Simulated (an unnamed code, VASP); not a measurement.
**Two plane-wave programs on CsCl**

The input POSCAR:

```
CsCl
1.0
    4.4528400000      0.0000000000      0.0000000000
    0.0000000000      4.4528400000      0.0000000000
    0.0000000000      0.0000000000      3.9580800000
Cs Cl
1 1
Direct
    0.0000000000      0.0000000000      0.0000000000
    0.5000000000      0.5000000000      0.5000000000
```

Contents of INCAR.step1:

```
PREC     = Accurate       # precision mode
ENCUT    = 520            # plane-wave cutoff, eV
ISMEAR   = 0              # smearing method
SIGMA    = 0.05           # smearing width, eV
LREAL    = F              # projectors in reciprocal space
LASPH    = T              # aspherical terms in the spheres
NELM     = 60             # most SCF steps
NBANDS   = 15             # bands
GGA      = PE             # functional
ALGO     = Normal         # electronic algorithm
EDIFF    = 1E-4           # SCF threshold, eV
LWAVE    = T              # write WAVECAR
LCHARG   = F              # write CHGCAR
```

INCAR.step2

```
PREC     = Accurate       # precision mode
ENCUT    = 520            # plane-wave cutoff, eV
EDIFF    = 1E-6           # SCF threshold, eV
ISMEAR   = 0              # smearing method
SIGMA    = 0.05           # smearing width, eV
LREAL    = F              # projectors in reciprocal space
LASPH    = T              # aspherical terms in the spheres
NELM     = 60             # most SCF steps
ALGO     = Normal         # electronic algorithm
ISIF     = 2              # what is computed and relaxed
LWAVE    = F              # write WAVECAR
LCHARG   = F              # write CHGCAR
METAGGA  = R2SCAN         # meta-GGA
LMIXTAU  = T            
NBANDS   = 15             # bands
ISTART   = 1
```

The input KPOINTS:

```
Automatic mesh
0
Gamma
  6 6 6
```

Input for the unnamed code:

```yaml
crystal:
  lattice:
    - [4.45284, 0.0, 0.0]
    - [0.0, 4.45284, 0.0]
    - [0.0, 0.0, 3.95808]
  atoms:
    - { symbol: Cs, position: [0.0, 0.0, 0.0] }
    - { symbol: Cl, position: [0.5, 0.5, 0.5] }
basis:
  ecutwfc: 500
kpoints:
  mp_grid: { grid: [6, 6, 6] }
hamiltonian:
  xc: r2scan
scf:
  occupations: { method: gaussian, width: 0.05 }
output:
  forces: true
  stress: true
  eigenvalues: true
  write_density: true
  write_potential: true
  elf: true
  volumetric_format: npy
```

Change from the starting cell: strain +0.080 along x and y, -0.040 along z, atoms carried along.

Alike in both runs: task single point; functional r2SCAN; k mesh 6 × 6 × 6; occupations gaussian, width 0.05 eV; no spin polarisation.

```csv
,VASP,unnamed code
version,VASP 6.6.1,unnamed code
potentials or method,"VASP PAW PBE potentials, release 64 (Cs_sv, Cl), cutoff 520 eV","scalar-relativistic, plane waves, PAW"
valence electrons in the cell,16,16
```

```tsv
	VASP	unnamed code	unnamed code less VASP
gap on the k mesh at the Fermi level (eV)	5.13	5.14	+0.012
least direct gap on the mesh (eV)	5.13	5.14	+0.012
pressure (GPa)	-1.4	-1.4	0.00
traceless stress, the component that is largest in VASP (GPa)	2.13	2.13	-0.006
```

VASP's potentials were made for PBE, not for r2SCAN.

Spin-orbit coupling is off throughout.

Time and hardware:

|  | unnamed code | VASP |
| --- | --- | --- |
| wall time | 9.8 s | not given |
| run on | 1 thread | 1 core |
| processor | Arm Neoverse V1 | AMD EPYC 7R13 (Zen 3) |
| launch command | `dft run input.yaml --threads 1 --pin off --max-ram 2560MiB --backend cpu --events-out ev --progress --plain --runs-dir out` | `mpirun -np 1 vasp_std > vasp.out` |

Each time is that of a single run on a host shared with other jobs, which can slow it. A time includes anything else that the run computed. The unnamed code was a development build.
